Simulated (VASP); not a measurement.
Set up this calculation in VASP 6.6.1, as the native input.

- Task: single point
- Functional: PBEsol
- Potentials or basis: VASP PAW PBE potentials, release 64 (K_sv)
- Cutoff: 520 eV
- k mesh: 2 × 2 × 5
- Occupations: gaussian, width 0.05 eV
- Spin: no spin polarisation
- Dipole correction: no
- Further INCAR settings: ALGO = Normal; EDIFF = 1e-06; NBANDS = 10

The structure of K lies in POSCAR:

```
K
1.0
   10.2879550000      0.0361590000     -0.0363070000
    0.0361590000      9.8271930000     -0.0701010000
   -0.0155770000     -0.0300770000      4.3461710000
K
1
Direct
    0.0034990000      0.0002900000      0.0018150000
```

One way to write it, as run:

INCAR

```
SYSTEM = K
  PREC = Accurate
  ENCUT = 520
  EDIFF = 1E-6
  ISMEAR = 0
  SIGMA = 0.05
  LREAL = .False.
  LASPH = .True.
  NELM = 80
  ALGO = Normal
  ISIF = 2
  LWAVE = .False.
  LCHARG = .False.
  GGA = PS
  NBANDS = 10
```

KPOINTS

```
Automatic mesh
0
Gamma
  2 2 5
  0 0 0
```

Potentials or basis: VASP PAW PBE potentials, release 64 (K_sv).

Command:

```console
$ cat potpaw_PBE.64/K_sv/POTCAR > POTCAR
$ mpirun -np 1 vasp_std > vasp.out
```

Results of the run:

```yaml
Pressure: 0.0 GPa
```

Caveat: the PAW data sets were made with another functional, which shifts forces and pressure a little.

It took 2.4 min on 1 thread of AMD EPYC 7R13, with other jobs on the host, peak memory 0.44 GiB.
